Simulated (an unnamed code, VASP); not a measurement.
## Si: VASP beside the unnamed code

```
Si
1.0
     3.86299    0.00000    0.00000
    -1.93149    3.34544    0.00000
     0.00000    0.00000    6.30732
Si
4
Direct
  0.33333 0.66667 0.99893
  0.66667 0.33333 0.49893
  0.33333 0.66667 0.37507
  0.66667 0.33333 0.87507
```

Change from the starting cell: strained cell.

Alike in both runs: task relaxation of the atoms; functional PBEsol; k mesh 9 × 9 × 6; occupations gaussian, width 0.01 eV; no spin polarisation.

|  | VASP | unnamed code |
| --- | --- | --- |
| version | VASP 6.6.1 | unnamed code |
| potentials or method | VASP PAW PBE potentials, release 64 (Si) | scalar-relativistic, plane waves, PAW |
| plane-wave cutoff (eV) | 450 | 420 |
| valence electrons in the cell | 16 | 16 |

|  | VASP | unnamed code | unnamed code less VASP |
| --- | --- | --- | --- |
| gap on the k mesh at the Fermi level, each at its own relaxed structure (eV) | 0.33 | 0.33 | +0.007 |

VASP's potentials were made for PBE, not for PBEsol, and the unnamed code warns of the same on its side. The unnamed code's warnings: stress scf threshold loose.

Cost of the runs:

|  | VASP | unnamed code |
| --- | --- | --- |
| wall time | not given | 2.2 s |
| run on | 1 core | 4 threads |
| processor | virtual AMD Turin | Arm Neoverse V2 |
| launch command | `mpirun -np 1 vasp_std > vasp.out` | `dft run input.yaml --threads 4 --pin off --max-ram 10240MiB --backend cpu --events-out ev --progress --plain --runs-dir out` |

Each time is that of a single run on a shared host, so it is rough. The unnamed code's time covers its whole relaxation, of 3 steps. The unnamed code was a development build.
